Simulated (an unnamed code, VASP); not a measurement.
# Ca3ZrN3: VASP beside the unnamed code

The input INCAR:

```
  PREC = Accurate
  ENCUT = 600
  EDIFF = 1E-6
  ISMEAR = 0
  SIGMA = 0.15
  LREAL = F
  LASPH = T
  NELM = 80
  ALGO = Normal
  ISIF = 3
  LWAVE = F
  LCHARG = F
  GGA = PE
  IBRION = 2
  NSW = 36
  EDIFFG = -0.08
```

Contents of KPOINTS:

```
Automatic mesh
0
Gamma
  3 3 2
```

Contents of POSCAR:

```
Ca3ZrN3
1.0
    4.5908463300      0.0000000000      0.0000000000
   -2.2954231600      3.9757895400      0.0000000000
    0.0000000000      0.0000000000      6.9499570700
Ca Zr N
3 1 3
Direct
    0.0000000000      0.0000000000      0.0000000000
    0.0000000000      0.0000000000      0.5000000000
    0.3333333300      0.6666666700      0.5000000000
    0.3333333300      0.6666666700      0.0000000000
    0.6666666700      0.3333333300      0.5000000000
    0.0000000000      0.0000000000      0.2787788200
    0.0000000000      0.0000000000      0.7212211800
```

Input for the unnamed code:

```yaml
crystal:
  lattice:
    - [4.59084633, 0.0, 0.0]
    - [-2.29542316, 3.97578954, 0.0]
    - [0.0, 0.0, 6.94995707]
  atoms:
    - { symbol: Ca, position: [0.0, 0.0, 0.0] }
    - { symbol: Ca, position: [0.0, 0.0, 0.5] }
    - { symbol: Ca, position: [0.33333333, 0.66666667, 0.5] }
    - { symbol: Zr, position: [0.33333333, 0.66666667, 0.0] }
    - { symbol: "N", position: [0.66666667, 0.33333333, 0.5] }
    - { symbol: "N", position: [0.0, 0.0, 0.27877882] }
    - { symbol: "N", position: [0.0, 0.0, 0.72122118] }
basis:
  ecutwfc: 420
kpoints:
  mp_grid: { grid: [3, 3, 2] }
hamiltonian:
  xc: pbe
scf:
  occupations: { method: gaussian, width: 0.15 }
  lower_state_search: "off"
output:
  forces: true
  stress: true
  eigenvalues: true
relax:
  adjacent_minimum: "off"
  f_tol: 0.08
  max_steps: 16
  cell: { stress_tol: 0.8 }
```

Alike in both runs: task relaxation of cell and atoms; functional PBE; k mesh 3 × 3 × 2; occupations gaussian, width 0.15 eV; no spin polarisation.

|  | VASP | unnamed code |
| --- | --- | --- |
| version | VASP 6.6.1 | unnamed code |
| potentials or method | VASP PAW PBE potentials, release 64 (Ca_sv, Zr_sv, N) | scalar-relativistic, plane waves, PAW |
| plane-wave cutoff (eV) | 600 | 420 |
| valence electrons in the cell | 57 | 57 |

```tsv
	VASP	unnamed code	unnamed code less VASP
gap on the k mesh at the Fermi level, each at its own relaxed structure (eV)	none	none	-
relaxed volume (Å³/atom)	22.56	22.42	-0.140
relaxed length of the cell vector where the two differ most in proportion (Å)	4.626	4.613	-0.0129
```

A gap of «none» marks a metal or a gap that the smearing closes.

The k mesh is coarse, so the values compare programs but aren't converged. Noted on VASP's run: the volume moved by over 15 %.

Run times:

|  | VASP | unnamed code |
| --- | --- | --- |
| wall time | not given | 30 s |
| run on | 1 core | 1 thread |
| processor | AMD EPYC 9R45 (Zen 5) | AMD EPYC 7R43 (Zen 3) |
| launch command | `mpirun -np 1 vasp_std > vasp.out` | `dft run input.yaml --threads 1 --pin off --max-ram 2560MiB --backend cpu --events-out ev --progress --plain --runs-dir out` |

Each run was timed once on a shared host, so it is rough. The unnamed code's time covers its whole relaxation, of 10 steps. The unnamed code was a development build.
